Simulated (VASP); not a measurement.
# KF (P6_3/mmc) in VASP: G0W0 quasiparticle levels with PBE

Aim: the G0W0 quasiparticle levels of KF with PBE.

Everything below comes from runs of VASP 6.6.1. Logs are shortened: lines on timing, memory, paths and dates and some standing lists are left out, and cuts for length are marked.

**1. The cell of the first run**

It takes space group P6_3/mmc (No. 194, hexagonal). Conventional cell: a = 4.485 Å, b = 4.485 Å, c = 5.272 Å, α = 90.00°, β = 90.00°, γ = 120.00°. Within 3.4 Å of K (site symmetry -6m2) lie 5 F at 2.59 to 2.64 Å. Within 3.4 Å of F (site symmetry -6m2) lie 5 K at 2.59 to 2.64 Å.

**2. G0W0 quasiparticle levels, PBE**

Contents of POSCAR:

```
KF
1.0
    4.4847157248      0.0000000000      0.0000000000
   -2.2423578624      3.8838777464      0.0000000000
    0.0000000000      0.0000000000      5.2716949957
K F
2 2
Direct
    0.3333333333      0.6666666667      0.2500000000
    0.6666666667      0.3333333333      0.7500000000
    0.6666666667      0.3333333333      0.2500000000
    0.3333333333      0.6666666667      0.7500000000
```

Contents of INCAR.step1:

```
ALGO     = Normal         # electronic algorithm
EDIFF    = 1E-8           # SCF threshold, eV
ENCUT    = 500            # plane-wave cutoff, eV
GGA      = PE             # functional
ISMEAR   = 0              # smearing method
LASPH    = T              # aspherical terms in the spheres
LCHARG   = F              # write CHGCAR
LREAL    = F              # projectors in reciprocal space
LWAVE    = T              # write WAVECAR
NELM     = 80             # most SCF steps
PREC     = Accurate       # precision mode
SIGMA    = 0.01           # smearing width, eV
```

Contents of INCAR.step2:

```
ALGO     = Exact          # electronic algorithm
EDIFF    = 1E-8           # SCF threshold, eV
ENCUT    = 500            # plane-wave cutoff, eV
GGA      = PE             # functional
ISMEAR   = 0              # smearing method
ISTART   = 1            
LASPH    = T              # aspherical terms in the spheres
LCHARG   = F              # write CHGCAR
LOPTICS  = T              # frequency-dependent dielectric function
LREAL    = F              # projectors in reciprocal space
LWAVE    = T              # write WAVECAR
NBANDS   = 165            # bands
NELM     = 1              # most SCF steps
PREC     = Accurate       # precision mode
SIGMA    = 0.01           # smearing width, eV
```

Contents of INCAR.step3:

```
ALGO     = EVGW0          # electronic algorithm
EDIFF    = 1E-8           # SCF threshold, eV
ENCUT    = 500            # plane-wave cutoff, eV
ENCUTGW  = 80.0           # cutoff of the response function
GGA      = PE             # functional
ISMEAR   = 0              # smearing method
ISTART   = 1            
LASPH    = T              # aspherical terms in the spheres
LCHARG   = F              # write CHGCAR
LREAL    = F              # projectors in reciprocal space
LWAVE    = F              # write WAVECAR
NBANDS   = 165            # bands
NBANDSGW = 24           
NELMGW   = 1            
NOMEGA   = 96             # frequency points
OMEGAMAX = 20           
PREC     = Accurate       # precision mode
PRECFOCK = Fast         
SIGMA    = 0.01           # smearing width, eV
```

Contents of KPOINTS:

```
k-points
0
Gamma
  6 6 4
```

Potentials or basis: VASP PAW PBE potentials, release 64 (K_sv_GW, F_GW).

Launch:

```bash
cat potpaw_PBE.64/K_sv_GW/POTCAR potpaw_PBE.64/F_GW/POTCAR > POTCAR
cp INCAR.step1 INCAR
mpirun -np 1 vasp_std > vasp.out
cp INCAR.step2 INCAR
mpirun -np 1 vasp_std > vasp.out
cp INCAR.step3 INCAR
mpirun -np 1 vasp_std > vasp.out
```

OUTCAR:

```text
EDIFF = 1E-8
   ENCUT = 500
   ENCUTGW = 80.0
   GGA = PE
   ISMEAR = 0
   ISTART = 1
   LASPH = T
   LREAL = F
   NELMGW = 1
   PREC = Accurate
   PRECFOCK = Fast

 ion  position               nearest neighbor table
   1  0.333  0.667  0.250-   3 2.59   3 2.59   3 2.59   4 2.64   4 2.64
   2  0.667  0.333  0.750-   4 2.59   4 2.59   4 2.59   3 2.64   3 2.64
   3  0.667  0.333  0.250-   1 2.59   1 2.59   1 2.59   2 2.64   2 2.64
   4  0.333  0.667  0.750-   2 2.59   2 2.59   2 2.59   1 2.64   1 2.64

  LATTYP: Found a hexagonal cell.
 ALAT       =     4.4847157248
 C/A-ratio  =     1.1754803023

  Lattice vectors:

 A1 = (   4.4847157248,   0.0000000000,   0.0000000000)
 A2 = (  -2.2423578624,   3.8838777464,   0.0000000000)
 A3 = (   0.0000000000,   0.0000000000,   5.2716949957)

Analysis of symmetry for initial positions (statically):
=====================================================================
 Subroutine PRICEL returns:
 Original cell was already a primitive cell.

 Routine SETGRP: Setting up the symmetry group for a
 hexagonal supercell.

 Subroutine GETGRP returns: Found 24 space group operations
 (whereof 12 operations were pure point group operations)
 out of a pool of 24 trial point group operations.

The static configuration has the point symmetry D_3d.
 The point group associated with its full space group is D_6h.

Analysis of symmetry for dynamics (positions and initial velocities):
=====================================================================
 Subroutine PRICEL returns:
 Original cell was already a primitive cell.

 Routine SETGRP: Setting up the symmetry group for a
 hexagonal supercell.

 Subroutine GETGRP returns: Found 24 space group operations
 (whereof 12 operations were pure point group operations)
 out of a pool of 24 trial point group operations.

The dynamic configuration has the point symmetry D_3d.
 The point group associated with its full space group is D_6h.

 Subroutine INISYM returns: Found 24 space group operations
 (whereof 12 operations are pure point group operations),
 and found     1 'primitive' translations

----------------------------------------------------------------------------------------

                                     Primitive cell

  volume of cell :      91.8228

  direct lattice vectors                    reciprocal lattice vectors
     4.484715725  0.000000000  0.000000000     0.222979574  0.128737317  0.000000000
    -2.242357862  3.883877746  0.000000000     0.000000000  0.257474634  0.000000000
     0.000000000  0.000000000  5.271694996     0.000000000  0.000000000  0.189692310

  length of vectors
     4.484715725  4.484715725  5.271694996     0.257474634  0.257474634  0.189692310

  position of ions in fractional coordinates (direct lattice)
     0.333333333  0.666666667  0.250000000
     0.666666667  0.333333333  0.750000000
     0.666666667  0.333333333  0.250000000
     0.333333333  0.666666667  0.750000000

  ion indices of the primitive-cell ions
   primitive index   ion index
                 1           1
                 2           2
                 3           3
                 4           4

----------------------------------------------------------------------------------------

 KPOINTS: k-points

Automatic generation of k-mesh.
 Grid dimensions read from file:
 generate k-points for:    6    6    4

 Generating k-lattice:

  Cartesian coordinates                     Fractional coordinates (reciprocal lattice)
     0.037163262  0.021456219  0.000000000     0.166666667  0.000000000  0.000000000
     0.000000000  0.042912439  0.000000000     0.000000000  0.166666667  0.000000000
     0.000000000  0.000000000  0.047423077     0.000000000  0.000000000  0.250000000

  Length of vectors
     0.042912439  0.042912439  0.047423077

  Shift w.r.t. Gamma in fractional coordinates (k-lattice)
     0.000000000  0.000000000  0.000000000

 Subroutine IBZKPT returns following result:
 ===========================================

 Found     21 irreducible k-points:

 Following reciprocal coordinates:
            Coordinates               Weight
  0.000000  0.000000  0.000000      1.000000
  0.166667 -0.000000  0.000000      6.000000
  0.333333  0.000000  0.000000      6.000000
  0.500000  0.000000  0.000000      3.000000
  0.166667  0.166667  0.000000      6.000000
  0.333333  0.166667  0.000000     12.000000
[... 13 lines left out ...]
  0.333333  0.166667  0.500000     12.000000
  0.333333  0.333333  0.500000      2.000000
   k-points           NKPTS =     21   k-points in BZ     NKDIM =    144   number of bands    NBANDS=    165
   number of dos      NEDOS =    301   number of ions     NIONS =      4
   total plane-waves  NPLWV =  51840
   dimension x,y,z NGX =    36 NGY =   36 NGZ =   40
   dimension x,y,z NGXF=    72 NGYF=   72 NGZF=   80
   ions per type =               2   2
   NGX,Y,Z   is equivalent  to a cutoff of  13.35, 13.35, 12.61 a.u.
   NGXF,Y,Z  is equivalent  to a cutoff of  26.69, 26.69, 25.23 a.u.
 SYSTEM =  unknown system
   PREC   = accura    normal or accurate (medium, high low for compatibility)
   ISTART =      1    job   : 0-new  1-cont  2-samecut
   ICHARG =      0    charge: 1-file 2-atom 10-const
   ISPIN  =      1    spin polarized calculation?
   LNONCOLLINEAR =      F non collinear calculations
   LSORBIT =      F    spin-orbit coupling
   LASPH  =      T    aspherical Exc in radial PAW
   ENCUT  =  500.0 eV  36.75 Ry    6.06 a.u.   8.18  8.18  9.61*2*pi/ulx,y,z
   NELM   =     60;   NELMIN=  2; NELMDL=  0     # of ELM steps
   EDIFF  = 0.1E-07   stopping-criterion for ELM
   LREAL  =      F    real-space projection
   EDIFFG = 0.1E-06   stopping-criterion for IOM
   NSW    =      0    number of steps for IOM
   IBRION =     -1    ionic relax: 0-MD 1-quasi-New 2-CG
   NFREE  =      0    steps in history (QN), initial steepest desc. (CG)
   ISIF   =      0    stress and relaxation
   ISYM   =      3    0-nonsym 1-usesym 2-fastsym
   POTIM  = 0.5000    time-step for ionic-motion
   TEBEG  =    0.0;   TEEND  =   0.0 temperature during run
   PSTRESS=    0.0 pullay stress
   NELECT =      32.0000    total number of electrons
   NUPDOWN=      -1.0000    fix difference up-down
   EMIN   =  10.00;   EMAX   =-10.00  energy-range for DOS
   EFERMI =   0.00;   METHOD = LEGACY
   ISMEAR =     0;   SIGMA  =   0.01  broadening in eV -4-tet -1-fermi 0-gaus
   EFERMI_NEDOS =   21; number of points for ismear=-14 and -15
   IALGO  =     38    algorithm
   IMIX   =      4    mixing-type and parameters
     AMIX     =   0.40;   BMIX     =  1.00
     AMIX_MAG =   1.60;   BMIX_MAG =  1.00
  volume/ion in A,a.u.               =      22.96       154.91
  Fermi-wavevector in a.u.,A,eV,Ry     =   1.152059  2.177075 18.058184  1.327239
  Thomas-Fermi vector in A             =   2.288712
   LORBIT       =      0    0 simple, 1 ext, 2 COOP (PROOUT), +10 PAW based schemes
   GGA     = PE    functional components
   LHFCALC =     T    Hartree Fock is set to
   PRECFOCK=fast      Normal, Fast or Accurate (Low or Medium for compatibility)
   ENCUT4O =  -1.0   cutoff for four orbital integrals eV
   NKREDX  =     1    reduce k-point grid by
   NKREDY  =     1    reduce k-point grid by
   NKREDZ  =     1    reduce k-point grid by
   AEXX    =    1.0000 exact exchange contribution
   HFSCREEN=    0.0000 screening length (either q_TF or 0.3 A-1)
   HFSCREENC=   0.0000 screening length for correlation (either q_TF or 0.3 A-1)
   ENCUTFOCK=  -1.0 apply spherical cutoff to Coloumb kernel
   IVDW    =     0    specifies the selected vdW correction
   LEPSILON=     F    determine dielectric tensor
   LRPA    =     F    only Hartree local field effects (RPA)
   LRPAFORCE           =     F    calculate RPA forces
   ENCUTGW             =  80.0    cutoff for response function in eV
   ENCUTGWSOFT         =  64.0    soft cutoff for Coulomb kernel in GW response function in eV
   ENCUTLF             =  -1.0    cutoff for local field effects
   NELMGW              =     1    number of iterations in solving QP/BSE equation
   NELMHF              =     1    number of iterations in the inner HF iteration
   NKREDLFX            =     1    NKREDLFY  =   1   NKREDLFZ  =   1
 non-spin polarized calculation
 Gauss-broadening in eV      SIGMA  =   0.01
  energy-cutoff  :      500.00
  volume of cell :       91.82
 maximum number of plane-waves:      2347
 NGX is ok and might be reduce to    36
   NGX = 17   NGY = 17   NGZ = 19
 maximum number of plane-waves:       158
 NGX is ok and might be reduce to    14

 QP shifts <psi_nk| G(iteration)W_0 |psi_nk>: iteration 1
 for sc-GW calculations column KS-energies equals QP-energies in previous step
 and V_xc(KS)=  KS-energies - (<T + V_ion + V_H > + <T+V_H+V_ion>^1  + <V_x>^1)

 k-point   1 :       0.0000    0.0000    0.0000
  band No.  KS-energies  QP-energies   sigma(KS)   V_xc(KS)     V^pw_x(r,r')   Z            occupation Imag(sigma)

      1     -27.5383     -30.0983     -22.3090     -18.4563     -30.7297       0.6645       2.0000       0.4323
      2     -27.4243     -29.9776     -22.4246     -18.5773     -30.8031       0.6637       2.0000       0.4102
      3     -20.0468     -24.2575     -29.0466     -23.0373     -37.0933       0.7007       2.0000       0.5268
      4     -20.0229     -24.2257     -29.0179     -23.0285     -37.0511       0.7017       2.0000       0.5250
      5     -11.3110     -14.8398     -21.5429     -17.3101     -24.3742       0.8337       2.0000       0.0789
      6     -11.0909     -14.6087     -21.8570     -17.6759     -24.6148       0.8414       2.0000       0.0622
[... 16 lines left out ...]
     23       9.8070      10.9842      -6.0128      -7.3605      -3.5880       0.8734       0.0000      -0.0452
     24      10.5744      13.5306      -8.0439     -11.4056      -5.2266       0.8794       0.0000      -0.0366

 k-point   2 :       0.1667   -0.0000    0.0000
  band No.  KS-energies  QP-energies   sigma(KS)   V_xc(KS)     V^pw_x(r,r')   Z            occupation Imag(sigma)

      1     -27.5279     -30.0864     -22.3186     -18.4667     -30.7345       0.6642       2.0000       0.4289
      2     -27.4273     -29.9800     -22.4208     -18.5735     -30.7993       0.6635       2.0000       0.4094
      3     -20.0599     -24.2680     -29.0190     -23.0121     -37.0661       0.7006       2.0000       0.5273
      4     -20.0384     -24.2390     -28.9946     -23.0054     -37.0299       0.7014       2.0000       0.5256
      5     -11.2782     -14.8047     -21.5827     -17.3575     -24.4092       0.8346       2.0000       0.0776
      6     -11.1130     -14.6340     -21.8243     -17.6374     -24.5872       0.8409       2.0000       0.0640
[... 16 lines left out ...]
     23       9.7201      12.2458      -7.6616     -10.5412      -5.1026       0.8771       0.0000      -0.0367
     24      10.7577      13.8983      -8.9502     -12.5520      -6.2304       0.8720       0.0000      -0.0403
[... 502 lines left out ...]
     23      10.1960      13.1401      -8.0349     -11.3997      -5.2735       0.8750       0.0000      -0.0358
     24      10.1960      13.1401      -8.0349     -11.3997      -5.2735       0.8750       0.0000      -0.0358

 k-point  21 :       0.3333    0.3333    0.5000
  band No.  KS-energies  QP-energies   sigma(KS)   V_xc(KS)     V^pw_x(r,r')   Z            occupation Imag(sigma)

      1     -27.4610     -30.0109     -22.3825     -18.5337     -30.7670       0.6625       2.0000       0.4074
      2     -27.4610     -30.0109     -22.3825     -18.5337     -30.7670       0.6625       2.0000       0.4074
      3     -20.1266     -24.2795     -28.8504     -22.8604     -36.8946       0.6933       2.0000       0.5275
      4     -20.1266     -24.2795     -28.8504     -22.8604     -36.8946       0.6933       2.0000       0.5275
      5     -11.0921     -14.6071     -21.8026     -17.6185     -24.5696       0.8401       2.0000       0.0667
      6     -11.0921     -14.6071     -21.8026     -17.6185     -24.5696       0.8401       2.0000       0.0667
[... 16 lines left out ...]
     23      10.1531      13.1140      -7.8622     -11.2384      -5.0907       0.8770       0.0000      -0.0352
     24      10.1531      13.1140      -7.8622     -11.2384      -5.0907       0.8770       0.0000      -0.0352
```

Wall time 1.5 h (1 thread of Intel Xeon Platinum 8375C at 2.90GHz (Ice Lake), shared host); peak memory 2.4 GiB.

Results:

| Property | Result |
| --- | --- |
| Quasiparticle gap | 8.81 eV |
| Least direct quasiparticle gap | 8.81 eV |
| Band gap of the starting levels on the mesh | 5.38 eV |
| Least direct gap of the starting levels on the mesh | 5.38 eV |

Caveat: bands, screening cutoff and mesh are small and nothing is extrapolated, so the quasiparticle values aren't converged.
